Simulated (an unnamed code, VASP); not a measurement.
## B12W: VASP beside the unnamed code

The input INCAR:

```
ALGO = Normal ; EDIFF = 1E-6
ENCUT = 520 ; GGA = PE
ISIF = 2 ; ISMEAR = 0
LASPH = True ; LCHARG = True
LELF = True ; LREAL = False
LVHAR = True ; LWAVE = False
NBANDS = 37 ; NELM = 60
PREC = Accurate ; SIGMA = 0.1
```

The input KPOINTS:

```
k-points
0
Gamma
  4 4 4
```

POSCAR

```
B12W
1.0
    0.0000000000      3.5622974400      3.5622974400
    3.5622974400      0.0000000000      3.5622974400
    3.5622974400      3.5622974400      0.0000000000
B W
12 1
Direct
    0.0882657700      0.4117342300      0.4117342300
    0.4117342300      0.0882657700      0.0882657700
    0.4117342300      0.0882657700      0.4117342300
    0.0882657700      0.4117342300      0.0882657700
    0.4117342300      0.4117342300      0.0882657700
    0.0882657700      0.0882657700      0.4117342300
    0.9117342300      0.5882657700      0.5882657700
    0.5882657700      0.9117342300      0.9117342300
    0.5882657700      0.9117342300      0.5882657700
    0.9117342300      0.5882657700      0.9117342300
    0.5882657700      0.5882657700      0.9117342300
    0.9117342300      0.9117342300      0.5882657700
    0.0000000000      0.0000000000      0.0000000000
```

Input for the unnamed code:

```yaml
crystal:
  lattice:
    - [0.0, 3.56229744, 3.56229744]
    - [3.56229744, 0.0, 3.56229744]
    - [3.56229744, 3.56229744, 0.0]
  atoms:
    - { symbol: B, position: [0.08826577, 0.41173423, 0.41173423] }
    - { symbol: B, position: [0.41173423, 0.08826577, 0.08826577] }
    - { symbol: B, position: [0.41173423, 0.08826577, 0.41173423] }
    - { symbol: B, position: [0.08826577, 0.41173423, 0.08826577] }
    - { symbol: B, position: [0.41173423, 0.41173423, 0.08826577] }
    - { symbol: B, position: [0.08826577, 0.08826577, 0.41173423] }
    - { symbol: B, position: [0.91173423, 0.58826577, 0.58826577] }
    - { symbol: B, position: [0.58826577, 0.91173423, 0.91173423] }
    - { symbol: B, position: [0.58826577, 0.91173423, 0.58826577] }
    - { symbol: B, position: [0.91173423, 0.58826577, 0.91173423] }
    - { symbol: B, position: [0.58826577, 0.58826577, 0.91173423] }
    - { symbol: B, position: [0.91173423, 0.91173423, 0.58826577] }
    - { symbol: W, position: [0.0, 0.0, 0.0] }
basis:
  ecutwfc: 420
kpoints:
  mp_grid: { grid: [4, 4, 4] }
hamiltonian:
  xc: pbe
scf:
  occupations: { method: gaussian, width: 0.1 }
  lower_state_search: "off"
output:
  forces: true
  stress: true
  eigenvalues: true
```

Alike in both runs: task single point; functional PBE; k mesh 4 × 4 × 4; occupations gaussian, width 0.1 eV; no spin polarisation.

```csv
,VASP,unnamed code
version,VASP 6.6.1,unnamed code
potentials or method,"VASP PAW PBE potentials, release 64 (B, W_sv)","scalar-relativistic, plane waves, PAW"
plane-wave cutoff (eV),520,420
valence electrons in the cell,50,50
```

|  | VASP | unnamed code | unnamed code less VASP |
| --- | --- | --- | --- |
| gap on the k mesh at the Fermi level (eV) | none | none | - |
| rms of the force components (eV/Å) | 7.942 | 7.893 | -0.0486 |

Atom by atom the forces differ by 0.049 eV/Å (rms over components). A gap of «none» marks a metal or a gap that the smearing closes.

The k mesh is coarse, so the values compare programs but aren't converged. Neither program's run includes spin-orbit coupling.

How long it took:

- unnamed code: 3.5 s of wall time on 1 thread of an Intel Xeon at 2.7 GHz, started by `dft run input.yaml --threads 1 --pin off --max-ram 2560MiB --backend cpu --events-out ev --progress --plain --runs-dir out`.

Each run was timed once on a shared host, so it is rough. A run may also have computed things that aren't shown. The unnamed code was a development build.
